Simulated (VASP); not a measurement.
The system is MgO.

```xyz
2
Lattice="0.0000 2.1100 2.1100 2.1100 0.0000 2.1100 2.1100 2.1100 0.0000" Properties=species:S:1:pos:R:3 pbc="T T T"
Mg    0.0000    0.0000    0.0000
O     2.1100    2.1100    2.1100
```

| Property | Result |
| --- | --- |
| Program | VASP 6.6.1 |
| Task | relaxation of cell and atoms |
| Functional | LDA |
| Potentials or basis | VASP PAW LDA potentials, release 64 (Mg_sv, O) |
| Cutoff | 840 eV |
| k mesh | 10 × 10 × 10 |
| Occupations | gaussian, width 0.02 eV |
| Spin | no spin polarisation |

At the start: pressure -6.4 GPa; volume 9.39 Å³/atom.

Task: How do energy, volume and symmetry change on relaxing?

Result: Over 3 steps the energy falls by 7.3 meV/atom and the volume is 9.04 Å³/atom (-3.8 %); space group Fm-3m (No. 225, to 0.1 Å) before and after.

The path:
```tsv
step	energy change (eV)	largest force (eV/Å)	pressure (GPa)	volume (Å³)
1	0.0000	0.0000	-6.38	18.79
2	-0.0122	0.0000	2.84	17.79
3	-0.0147	0.0000	0.00	18.07
```

Final structure:
```
CELL_PARAMETERS angstrom
0.00000 2.08279 2.08279
2.08279 0.00000 2.08279
2.08279 2.08279 0.00000
ATOMIC_POSITIONS crystal
Mg 0.00000 0.00000 0.00000
O 0.50000 0.50000 0.50000
```

Time and hardware: the LDA cell relaxation behind this (2 atoms in its input) took 31 s on one MPI rank of AMD EPYC 7R13 (Zen 3). Launch command: `mpirun -np 1 vasp_std > vasp.out`. The host was shared, so the time is rough.
